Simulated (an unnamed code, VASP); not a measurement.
One calculation of SiNi, two programs

INCAR

```
PREC     = Accurate       # precision mode
ENCUT    = 520            # plane-wave cutoff, eV
EDIFF    = 1E-6           # SCF threshold, eV
ISMEAR   = 0              # smearing method
SIGMA    = 0.013000000000000001 # smearing width, eV
LREAL    = F              # projectors in reciprocal space
LASPH    = T              # aspherical terms in the spheres
NELM     = 150            # most SCF steps
ALGO     = Normal         # electronic algorithm
ISIF     = 2              # what is computed and relaxed
LWAVE    = F              # write WAVECAR
LCHARG   = F              # write CHGCAR
ISPIN    = 2              # spin polarisation
MAGMOM   = 1 1 1 1 0 0 0 0 # initial moments
LORBIT   = 11             # projections on sites
LMAXMIX  = 4              # l up to which the mixer works
GGA      = PE             # functional
NBANDS   = 42             # bands
```

Contents of KPOINTS:

```
Automatic mesh
0
Gamma
  5 8 5
```

The input POSCAR:

```
SiNi
1.0
    5.1731000000      0.0000000000      0.0000000000
    0.0000000000      3.3381000000      0.0000000000
    0.0000000000      0.0000000000      5.6049000000
Ni Si
4 4
Direct
    0.9922100000      0.7500000000      0.8124800000
    0.5077900000      0.2500000000      0.3124800000
    0.4922100000      0.7500000000      0.6875200000
    0.0077900000      0.2500000000      0.1875200000
    0.6787200000      0.2500000000      0.9175000000
    0.8212800000      0.7500000000      0.4175000000
    0.1787200000      0.2500000000      0.5825000000
    0.3212800000      0.7500000000      0.0825000000
```

input.yaml

```yaml
crystal:
  lattice:
    - [5.1731, 0.0, 0.0]
    - [0.0, 3.3381, 0.0]
    - [0.0, 0.0, 5.6049]
  atoms:
    - { symbol: Ni, position: [0.99221, 0.75, 0.81248], spin: 1.0 }
    - { symbol: Ni, position: [0.50779, 0.25, 0.31248], spin: 1.0 }
    - { symbol: Ni, position: [0.49221, 0.75, 0.68752], spin: 1.0 }
    - { symbol: Ni, position: [0.00779, 0.25, 0.18752], spin: 1.0 }
    - { symbol: Si, position: [0.67872, 0.25, 0.9175] }
    - { symbol: Si, position: [0.82128, 0.75, 0.4175] }
    - { symbol: Si, position: [0.17872, 0.25, 0.5825] }
    - { symbol: Si, position: [0.32128, 0.75, 0.0825] }
hamiltonian:
  xc: pbe
  pseudopotentials: { kind: paw }
magnetization:
  spin_polarized: true
kpoints:
  mp_grid: { grid: [5, 8, 5] }
scf:
  occupations: { method: gaussian, width: 0.013 }
output:
  forces: true
  stress: true
  eigenvalues: true
  write_density: true
  write_potential: true
  elf: true
  volumetric_format: npy
```

Alike in both runs: task single point; functional PBE; k mesh 5 × 8 × 5; occupations gaussian, width 0.013 eV; collinear spin.

|  | VASP | unnamed code |
| --- | --- | --- |
| version | VASP 6.6.1 | unnamed code |
| potentials or method | VASP PAW PBE potentials, release 64 (Ni, Si) | unnamed-code PAW |
| plane-wave cutoff (eV) | 520 | 420 |
| valence electrons in the cell | 56 | 88 |

VASP gave:

| Quantity | Value |
| --- | --- |
| gap on the k mesh at the Fermi level (eV) | none |
| pressure (GPa) | 1.7 |
| traceless stress, the component that is largest in VASP (GPa) | -2.01 |
| rms of the force components (eV/Å) | 0.029 |
| net moment per atom (μB) | 0.00 |

**Question.** Estimate the unnamed code's values.

**Answer.** gap on the k mesh at the Fermi level (eV): none; pressure (GPa): 1.7; traceless stress, the component that is largest in VASP (GPa): -2.06; rms of the force components (eV/Å): 0.027; net moment per atom (μB): 0.00.

Atom by atom the forces differ by 0.005 eV/Å (rms over components). A gap of «none» marks a metal or a gap that the smearing closes. VASP's potentials hold 56 valence electrons a cell and the unnamed code's 88, so a difference there can come from the potentials and not from the codes.

Cost of the runs:

|  | VASP | unnamed code |
| --- | --- | --- |
| wall time | not given | 14 s |
| run on | 1 core | 4 threads |
| processor | Intel Xeon 6975P-C (Granite Rapids) | Arm Neoverse V2 |
| launch command | `mpirun -np 1 vasp_std > vasp.out` | `dft run input.yaml --threads 4 --pin off --max-ram 11264MiB --backend cpu --events-out ev --progress --plain --runs-dir out` |

Each run was timed once on a shared host, so it is rough. A run may also have computed things that aren't shown. The unnamed code was a development build. These times show the scale of the cost.
